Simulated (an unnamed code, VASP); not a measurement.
**GeSe: VASP beside the unnamed code**

INCAR

```
SYSTEM = GeSe
PREC = Accurate ; ENCUT = 500
EDIFF = 1E-6 ; ISMEAR = -1
SIGMA = 0.01 ; LREAL = .False.
LASPH = .True. ; NELM = 120
ALGO = Normal ; ISIF = 2
LWAVE = .False. ; LCHARG = .False.
GGA = PE ; NBANDS = 50
GGA_COMPAT = .False.
```

The input KPOINTS:

```
Automatic mesh
0
Gamma
  2 6 4
  0 0 0
```

File POSCAR:

```
GeSe
1.0
   11.2194459268      0.0000000000      0.0000000000
    0.0000000000      3.8843070184      0.0000000000
    0.0000000000      0.0000000000      4.5229355308
Ge Se
4 4
Direct
    0.1272953500      0.2500000001      0.1200045900
    0.8727046503      0.7500000003      0.8799954098
    0.3727046501      0.7500000003      0.6200045899
    0.6272953502      0.2500000001      0.3799954099
    0.8526871302      0.2500000001      0.4988831899
    0.1473128700      0.7500000003      0.5011168099
    0.6473128702      0.7500000003     -0.0011168100
    0.3526871301      0.2500000001      1.0011168098
```

Input for the unnamed code:

```yaml
crystal:
  lattice:
    - [11.2194459268, 0.0, 0.0]
    - [0.0, 3.8843070184, 0.0]
    - [0.0, 0.0, 4.5229355308]
  atoms:
    - { symbol: Ge, position: [0.12729535, 0.2500000001, 0.12000459] }
    - { symbol: Ge, position: [0.8727046503, 0.7500000003, 0.8799954098] }
    - { symbol: Ge, position: [0.3727046501, 0.7500000003, 0.6200045899] }
    - { symbol: Ge, position: [0.6272953502, 0.2500000001, 0.3799954099] }
    - { symbol: Se, position: [0.8526871302, 0.2500000001, 0.4988831899] }
    - { symbol: Se, position: [0.14731287, 0.7500000003, 0.5011168099] }
    - { symbol: Se, position: [0.6473128702, 0.7500000003, -0.00111681] }
    - { symbol: Se, position: [0.3526871301, 0.2500000001, 1.0011168098] }
basis:
  ecutwfc: 420.0
  ecutrho_ratio: 4
  xc_grid: 2
  precision: f64
hamiltonian:
  pseudopotentials: { kind: paw, paw: { folder: soft_1 } }
  xc: pbe
scf:
  max_iter: 80
  occupations: { method: fermi_dirac, width: 0.01 }
kpoints:
  mp_grid: { grid: [2, 6, 4] }
  band_path: { path: [VBM, CBM], npoints: 1 }
checkpoint:
  write: "../edges0.hse06.run"
  compress: false
  write_wavefunctions: true
  write_every: 100000
```

Alike in both runs: task single point; functional PBE; k mesh 2 × 6 × 4; occupations fermi-dirac, width 0.01 eV; no spin polarisation.

```csv
,VASP,unnamed code
version,VASP 6.6.1,unnamed code
potentials or method,"VASP PAW PBE potentials, release 64 (Ge_d, Se)",plane-wave PAW DFT
plane-wave cutoff (eV),500,420
valence electrons in the cell,80,120
```

|  | VASP | unnamed code | unnamed code less VASP |
| --- | --- | --- | --- |
| gap on the k mesh at the Fermi level (eV) | 0.97 | 0.98 | +0.008 |

VASP's potentials hold 80 valence electrons a cell and the unnamed code's 120, so a difference there can come from the potentials and not from the codes.

Run times:

|  | VASP | unnamed code |
| --- | --- | --- |
| wall time | not given | 31 s |
| run on | 1 core | 4 threads |
| processor | virtual AMD Turin | AMD EPYC 7R13 (Zen 3) |
| launch command | `mpirun -np 1 vasp_std > vasp.out` | `dft run input.yaml --threads 4 --pin off --max-ram 42393MiB --backend cpu --events-out ev --progress --plain --runs-dir out` |

Each time is that of a single run on a shared host, so it is rough. A run may also have computed things that aren't shown. The unnamed code was a development build.
